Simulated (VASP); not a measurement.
# LiH (F-43m) in VASP: a series of runs

LiH is run at these levels: r2SCAN, PBE-based screened hybrid with 30 % exact exchange, PBE-based screened hybrid with 15 % exact exchange, PBEsol; tasks: single point.

All numbers are computed with VASP 6.6.1; they aren't measurements. Logs are shortened: lines on timing, memory, paths and dates and some standing lists are left out, and cuts for length are marked.

## (1) The cell of the first run

It takes space group F-43m (No. 216, cubic). Conventional cell: a = 4.290 Å, b = 4.290 Å, c = 4.290 Å, α = 90.00°, β = 90.00°, γ = 90.00°. Li (site symmetry -43m) has 4 H at 1.86 Å within 2.5 Å. H (site symmetry -43m) has 4 Li at 1.86 Å within 2.5 Å.

## (2) Single point, r2SCAN

File POSCAR:

```
LiH
1.0
    0.0000000000      2.1451220099      2.1451220099
    2.1451220099      0.0000000000      2.1451220099
    2.1451220099      2.1451220099      0.0000000000
Li H
1 1
Direct
    0.0000000000      0.0000000000      0.0000000000
    0.2500000000      0.2500000000      0.2500000000
```

File INCAR.step1:

```
SYSTEM = LiH
ALGO = Normal
EDIFF = 1E-5
ENCUT = 830
GGA = PE
GGA_COMPAT = .FALSE.
ISMEAR = 0
LASPH = .TRUE.
LCHARG = .FALSE.
LREAL = .FALSE.
LWAVE = .TRUE.
NBANDS = 9
NELM = 120
PREC = Accurate
SIGMA = 0.01
```

File INCAR.step2:

```
SYSTEM = LiH
ALGO = Normal
EDIFF = 1E-6
ENCUT = 830
GGA_COMPAT = .FALSE.
ISIF = 2
ISMEAR = 0
ISTART = 1
LASPH = .TRUE.
LCHARG = .FALSE.
LMIXTAU = .TRUE.
LREAL = .FALSE.
LWAVE = .FALSE.
METAGGA = R2SCAN
NBANDS = 9
NELM = 120
PREC = Accurate
SIGMA = 0.01
```

File KPOINTS:

```
k-points
0
G
  8 8 8
  0 0 0
```

Potentials or basis: VASP PAW PBE potentials, release 64 (Li_sv, H).

The run is started by

```bash
cat potpaw_PBE.64/Li_sv/POTCAR potpaw_PBE.64/H/POTCAR > POTCAR
cp INCAR.step1 INCAR
mpirun -np 1 vasp_std > vasp.out
cp INCAR.step2 INCAR
mpirun -np 1 vasp_std > vasp.out
```

OUTCAR:

```text
SYSTEM = LiH
   EDIFF = 1E-6
   ENCUT = 830
   ISIF = 2
   ISMEAR = 0
   ISTART = 1
   LASPH = .TRUE.
   LREAL = .FALSE.
   METAGGA = R2SCAN
   NELM = 120
   PREC = Accurate

 ion  position               nearest neighbor table
   1  0.000  0.000  0.000-
   2  0.250  0.250  0.250-

  LATTYP: Found a face centered cubic cell.
 ALAT       =     4.2902440198

  Lattice vectors:

 A1 = (   0.0000000000,   2.1451220099,   2.1451220099)
 A2 = (   2.1451220099,   0.0000000000,   2.1451220099)
 A3 = (   2.1451220099,   2.1451220099,   0.0000000000)

Analysis of symmetry for initial positions (statically):
=====================================================================
 Subroutine PRICEL returns:
 Original cell was already a primitive cell.

 Routine SETGRP: Setting up the symmetry group for a
 face centered cubic supercell.

 Subroutine GETGRP returns: Found 24 space group operations
 (whereof 24 operations were pure point group operations)
 out of a pool of 48 trial point group operations.

The static configuration has the point symmetry T_d .

Analysis of symmetry for dynamics (positions and initial velocities):
=====================================================================
 Subroutine PRICEL returns:
 Original cell was already a primitive cell.

 Routine SETGRP: Setting up the symmetry group for a
 face centered cubic supercell.

 Subroutine GETGRP returns: Found 24 space group operations
 (whereof 24 operations were pure point group operations)
 out of a pool of 48 trial point group operations.

The dynamic configuration has the point symmetry T_d .

 Subroutine INISYM returns: Found 24 space group operations
 (whereof 24 operations are pure point group operations),
 and found     1 'primitive' translations

----------------------------------------------------------------------------------------

                                     Primitive cell

  volume of cell :      19.7418

  direct lattice vectors                    reciprocal lattice vectors
     0.000000000  2.145122010  2.145122010    -0.233086975  0.233086975  0.233086975
     2.145122010  0.000000000  2.145122010     0.233086975 -0.233086975  0.233086975
     2.145122010  2.145122010  0.000000000     0.233086975  0.233086975 -0.233086975

  length of vectors
[... 85 lines left out ...]
   NSW    =      0    number of steps for IOM
   IBRION =     -1    ionic relax: 0-MD 1-quasi-New 2-CG
   NFREE  =      0    steps in history (QN), initial steepest desc. (CG)
   ISIF   =      2    stress and relaxation
   ISYM   =      2    0-nonsym 1-usesym 2-fastsym
   POTIM  = 0.5000    time-step for ionic-motion
   TEBEG  =    0.0;   TEEND  =   0.0 temperature during run
   PSTRESS=    0.0 pullay stress
   NELECT =       4.0000    total number of electrons
   NUPDOWN=      -1.0000    fix difference up-down
   EMIN   =  10.00;   EMAX   =-10.00  energy-range for DOS
   EFERMI =   0.00;   METHOD = LEGACY
   ISMEAR =     0;   SIGMA  =   0.01  broadening in eV -4-tet -1-fermi 0-gaus
   EFERMI_NEDOS =   21; number of points for ismear=-14 and -15
   IALGO  =     38    algorithm
   IMIX   =      4    mixing-type and parameters
     AMIX     =   0.40;   BMIX     =  1.00
     AMIX_MAG =   1.60;   BMIX_MAG =  1.00
  volume/ion in A,a.u.               =       9.87        66.61
  Fermi-wavevector in a.u.,A,eV,Ry     =   0.961537  1.817042 12.579322  0.924554
  Thomas-Fermi vector in A             =   2.090918
   LORBIT       =      0    0 simple, 1 ext, 2 COOP (PROOUT), +10 PAW based schemes
   METAGGA = R2SCAN    functional components
   LHFCALC =     F    Hartree Fock is set to
   AEXX    =    0.0000 exact exchange contribution
   IVDW    =     0    specifies the selected vdW correction
   LEPSILON=     F    determine dielectric tensor
   LRPA    =     F    only Hartree local field effects (RPA)
 non-spin polarized calculation
 Gauss-broadening in eV      SIGMA  =   0.01
  energy-cutoff  :      830.00
  volume of cell :       19.74
 maximum number of plane-waves:      1090
 NGX is ok and might be reduce to    30

 number of electron       4.0000001 magnetization

 Free energy of the ion-electron system (eV)
  ---------------------------------------------------
  ext. energy  EPLUGINS =         0.00000000
  ---------------------------------------------------
  free energy    TOTEN  =        -6.71122449 eV

  energy without entropy =       -6.71122449  energy(sigma->0) =       -6.71122449

 E-fermi :  -1.6972     XC(G=0):  -7.9600

 val. band max:       -1.9507774117   @ k =  -0.2500   0.5000   0.2500
 cond. band min:       2.8339171830   @ k =   0.5000   0.0000   0.0000
 fundamental gap:      4.7846945947
 Fermi energy:        -1.6971971029

 k-point     1 :       0.0000    0.0000    0.0000
  band No.  band energies     occupation
      1     -46.6722      2.00000
      2      -5.6367      2.00000
      3      12.1651      0.00000
      4      16.9022      0.00000
      5      16.9022      0.00000
      6      16.9022      0.00000
      7      18.5698      0.00000
      8      18.5698      0.00000
      9      18.5698      0.00000
[... 265 lines left out ...]
 k-point    24 :      -0.3750    0.2500    0.1250
  band No.  band energies     occupation
      1     -46.6460      2.00000
      2      -2.5273      2.00000
      3       3.3652      0.00000
      4       9.5013      0.00000
      5      11.4948      0.00000
      6      15.9529      0.00000
      7      19.3839      0.00000
      8      22.9004      0.00000
      9      25.2473      0.00000

 [... further k-points ...]

------------------------ aborting loop because EDIFF is reached ----------------------------------------

  FORCE on cell =-STRESS in cart. coord.  units (eV):
  Direction    XX          YY          ZZ          XY          YZ          ZX
  --------------------------------------------------------------------------------------
  -------------------------------------------------------------------------------------
  Total       -0.0131746     -0.0131746     -0.0131746     -0.0000000      0.0000000      0.0000000
  in kB       -1.0692114     -1.0692114     -1.0692114     -0.0000000      0.0000000      0.0000000
  external PRESSURE =      -1.0692114 kB  Pullay stress =       0.0000000 kB

 VOLUME and BASIS-vectors are now :
 -----------------------------------------------------------------------------
  energy-cutoff  :      830.00
  volume of cell :       19.74
      direct lattice vectors                 reciprocal lattice vectors
     0.000000000  2.145122010  2.145122010    -0.233086975  0.233086975  0.233086975
     2.145122010  0.000000000  2.145122010     0.233086975 -0.233086975  0.233086975
     2.145122010  2.145122010  0.000000000     0.233086975  0.233086975 -0.233086975

 POSITION                                       TOTAL-FORCE (eV/Angst)
 -----------------------------------------------------------------------------------
      0.00000      0.00000      0.00000        -0.000000     -0.000000     -0.000000
      1.07256      1.07256      1.07256         0.000000      0.000000      0.000000
 -----------------------------------------------------------------------------------
    total drift:                                0.000000      0.000000      0.000000

  FREE ENERGIE OF THE ION-ELECTRON SYSTEM (eV)
  ---------------------------------------------------
  free  energy   TOTEN  =        -6.7112244890 eV

  energy  without entropy=       -6.7112244890  energy(sigma->0) =       -6.71122449
```

Run time: 59 s. Hardware: 1 thread of Intel Xeon Platinum 8259CL at 2.50GHz (Skylake/Cascade Lake), shared host; peak memory 0.16 GiB.

Results:

| Quantity | Value |
| --- | --- |
| Free energy | -6.7112 eV |
| Pressure | -0.1 GPa |
| Band gap on the k mesh | 4.78 eV (least direct gap 5.85 eV) |

Levels at points of the mesh, in eV from the valence-band top:
| k point | band 1 | band 2 | band 3 | band 4 | band 5 |
| --- | --- | --- | --- | --- | --- |
| (0.00, 0.00, 0.00) | -44.72 | -3.69 | 14.12 | 18.85 | 18.85 |
| (0.50, 0.00, 0.00) | -44.70 | -1.06 | 4.78 | 16.22 | 16.22 |
| (0.50, 0.50, 0.00) | -44.69 | -0.33 | 7.84 | 10.76 | 11.53 |

Caveat: the structure was generated, so it needn't be the stable form of LiH; the PAW data sets were made with another functional, which shifts forces and pressure a little. A k mesh can miss the band edges.

## (3) Single point, PBE-based screened hybrid with 30 % exact exchange

POSCAR is that of step 2.

File INCAR.step1:

```
ALGO     = Normal         # electronic algorithm
EDIFF    = 1E-5           # SCF threshold, eV
ENCUT    = 650            # plane-wave cutoff, eV
GGA      = PE             # functional
GGA_COMPAT= False        
ISIF     = 2              # what is computed and relaxed
ISMEAR   = 0              # smearing method
LASPH    = True           # aspherical terms in the spheres
LCHARG   = False          # write CHGCAR
LREAL    = False          # projectors in reciprocal space
LWAVE    = True           # write WAVECAR
NBANDS   = 9              # bands
NELM     = 120            # most SCF steps
PREC     = Accurate       # precision mode
SIGMA    = 0.01           # smearing width, eV
```

File INCAR.step2:

```
AEXX     = 0.3            # exact-exchange fraction
ALGO     = Normal         # electronic algorithm
EDIFF    = 1E-6           # SCF threshold, eV
ENCUT    = 650            # plane-wave cutoff, eV
GGA      = PE             # functional
GGA_COMPAT= False        
HFSCREEN = 0.5            # screening, 1/A
ISIF     = 2              # what is computed and relaxed
ISMEAR   = 0              # smearing method
ISTART   = 1            
LASPH    = True           # aspherical terms in the spheres
LCHARG   = False          # write CHGCAR
LHFCALC  = True           # exact exchange
LREAL    = False          # projectors in reciprocal space
LWAVE    = False          # write WAVECAR
NBANDS   = 9              # bands
NELM     = 120            # most SCF steps
PREC     = Accurate       # precision mode
PRECFOCK = Normal       
SIGMA    = 0.01           # smearing width, eV
```

File KPOINTS:

```
k-points
0
Gamma
  4 4 4
```

Potentials or basis: VASP PAW PBE potentials, release 64 (Li_sv, H).

The run is started by

```bash
cat potpaw_PBE.64/Li_sv/POTCAR potpaw_PBE.64/H/POTCAR > POTCAR
cp INCAR.step1 INCAR
mpirun -np 1 vasp_std > vasp.out
cp INCAR.step2 INCAR
mpirun -np 1 vasp_std > vasp.out
```

Wall time 29 s (1 thread of Intel Xeon Platinum 8259CL at 2.50GHz (Skylake/Cascade Lake), shared host); peak memory 0.24 GiB.

It converged, with:

```
Free energy            : -6.4508 eV
Pressure               : -0.6 GPa
Band gap on the k mesh : 4.80 eV (least direct gap 5.92 eV)
```

Levels at points of the mesh, in eV from the valence-band top:
```
           k point  band 1  band 2  band 3  band 4  band 5  band 6
(0.00, 0.00, 0.00)  -46.57   -3.95   14.09   18.27   18.27   18.27
(0.50, 0.00, 0.00)  -46.55   -1.12    4.80   16.02   16.02   17.07
(0.50, 0.50, 0.00)  -46.54   -0.34    7.84   10.75   11.57   11.57
```

Caveat: the k points lie up to 0.63 Å⁻¹ apart; the structure was generated, so it needn't be the stable form of LiH; the PAW data sets were made with another functional, which shifts forces and pressure a little.

## (4) Single point, PBE-based screened hybrid with 15 % exact exchange

POSCAR is that of step 3.

File INCAR.step1:

```
SYSTEM = LiH
ALGO = Normal ; EDIFF = 1E-5
ENCUT = 650 ; GGA = PE
GGA_COMPAT = .False. ; ISIF = 2
ISMEAR = 0 ; LASPH = .True.
LCHARG = .False. ; LREAL = .False.
LWAVE = .True. ; NBANDS = 9
NELM = 120 ; PREC = Accurate
SIGMA = 0.01
```

File INCAR.step2:

```
SYSTEM = LiH
AEXX = 0.15 ; ALGO = Normal
EDIFF = 1E-6 ; ENCUT = 650
GGA = PE ; GGA_COMPAT = .False.
HFSCREEN = 0.3 ; ISIF = 2
ISMEAR = 0 ; ISTART = 1
LASPH = .True. ; LCHARG = .False.
LHFCALC = .True. ; LREAL = .False.
LWAVE = .False. ; NBANDS = 9
NELM = 120 ; PREC = Accurate
PRECFOCK = Normal ; SIGMA = 0.01
```

File KPOINTS:

```
k-points
0
Gamma
  4 4 4
  0 0 0
```

The run is started by

```bash
cat potpaw_PBE.64/Li_sv/POTCAR potpaw_PBE.64/H/POTCAR > POTCAR
cp INCAR.step1 INCAR
mpirun -np 1 vasp_std > vasp.out
cp INCAR.step2 INCAR
mpirun -np 1 vasp_std > vasp.out
```

Wall time 18 s (1 thread of Intel Xeon Platinum 8259CL at 2.50GHz (Skylake/Cascade Lake), shared host); peak memory 0.24 GiB.

It converged, with:

```yaml
Free_energy: -6.3528 eV
Pressure: -0.5 GPa
Band_gap_on_the_k_mesh: 4.69 eV (least direct gap 5.81 eV)
```

Levels at points of the mesh, in eV from the valence-band top:
```csv
k point,band 1,band 2,band 3,band 4,band 5,band 6,band 7
"(0.00, 0.00, 0.00)",-45.07,-3.93,13.85,18.05,18.05,18.05,20.61
"(0.50, 0.00, 0.00)",-45.04,-1.12,4.69,15.82,15.82,16.83,19.69
"(0.50, 0.50, 0.00)",-45.04,-0.36,7.72,10.58,11.41,11.41,19.13
```

Caveat: the k points lie up to 0.63 Å⁻¹ apart; the structure was generated, so it needn't be the stable form of LiH; the PAW data sets were made with another functional, which shifts forces and pressure a little. A k mesh can miss the band edges.

(Continued in part 2 of 2.)
